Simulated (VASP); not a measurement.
A run of VASP 6.6.1 is set up as follows.

Contents of INCAR:

```
PREC = Accurate
ENCUT = 1000
EDIFF = 1E-6
ISMEAR = -1
SIGMA = 0.05
LREAL = Auto
LASPH = True
NELM = 120
ALGO = Normal
ISIF = 2
LWAVE = False
LCHARG = True
GGA = PE
IVDW = 12
LELF = True
LVHAR = True
NBANDS = 82
GGA_COMPAT = False
```

Contents of KPOINTS:

```
regular mesh
0
Gamma
  1 1 1
```

Contents of POSCAR:

```
CS2
1.0
    9.5828400000      0.0000000000      0.0000000000
    0.0000000000      9.5828400000      0.0000000000
    0.0000000000      0.0000000000      9.5828400000
S C
16 8
Direct
    0.0424404456      0.9481114158      0.9093859440
    0.2222827471      0.7461566717      0.7265487058
    0.4219208502      0.4686919535      0.4298099520
    0.5102767029      0.5095566659      0.1111361559
    0.8669872397      0.9706934479      0.5330570061
    0.5967228922      0.7874805381      0.5711772293
    0.7249729725      0.4916600924      0.7635210439
    0.7467827909      0.2320502064      0.9549778563
    0.9295261113      0.5888650964      0.0244812603
    1.1699558795      0.3949559838      0.1290953413
    0.3371130062      0.8699299999      0.1771917302
    0.6445166569      0.9458052101      0.1256203798
    0.7522195925      0.3129239349      0.3275751239
    0.9512837530      0.5488247743      0.4367181337
    0.1519695623      0.3429150440      0.7370466375
    0.4403078837      0.1937630181      0.6870301497
    0.1314745942      0.8516264489      0.8172420702
    0.4652065567      0.4901156651      0.2694503926
    0.7333838403      0.8774329948      0.5531971733
    0.7447583389      0.3573157853      0.8549344453
    1.0491148762      0.4882477428      0.0687165809
    0.4924010001      0.9006411460      0.1531591887
    0.8472123087      0.4327735828      0.3822875056
    0.2933577102      0.2652762647      0.7120018700
```

Potentials or basis: VASP PAW PBE potentials, release 64 (S, C_h).

Run with:

```bash
$ cat potpaw_PBE.64/S/POTCAR potpaw_PBE.64/C_h/POTCAR > POTCAR
$ mpirun -np 1 vasp_gam > vasp.out
```

Question: What does it give for the dispersion energy per atom?

Answer: -0.109 eV.

Question: Predict the pressure.

Answer: -0.9 GPa.

Forces on the atoms (eV/Å):
```
S   -0.390  0.592  0.336
S   -0.802  0.974  0.747
S    0.438  0.298 -2.088
S   -0.380 -0.141  1.496
S   -0.682 -0.515  0.132
S    0.846  0.545 -0.115
S    0.162 -0.579 -0.042
S    0.274 -0.704  0.371
S    0.215 -0.051  0.027
S   -0.749  0.285 -0.511
S   -0.967 -0.408  0.213
S    0.826 -0.120 -0.022
S    0.165  0.117  0.160
S   -0.810 -0.716 -0.337
S    0.388 -0.276 -0.118
S   -1.187  0.386  0.211
C    1.238 -1.542 -1.135
C   -0.063  0.027  0.511
C   -0.187  0.032 -0.050
C   -0.562  1.207 -0.665
C    0.496 -0.176  0.689
C    0.116  0.416 -0.098
C    0.875  0.538  0.361
C    0.740 -0.189 -0.075
```

Caveat: the k points lie up to 0.66 Å⁻¹ apart; the atoms stand as in a frame of molecular dynamics.

Run time: the PBE+D3(BJ) single point behind this (24 atoms in its input) took 7.2 min (wall time) on one MPI rank of Intel Xeon Platinum 8259CL (Skylake/Cascade Lake). The host was shared, so the time is rough.
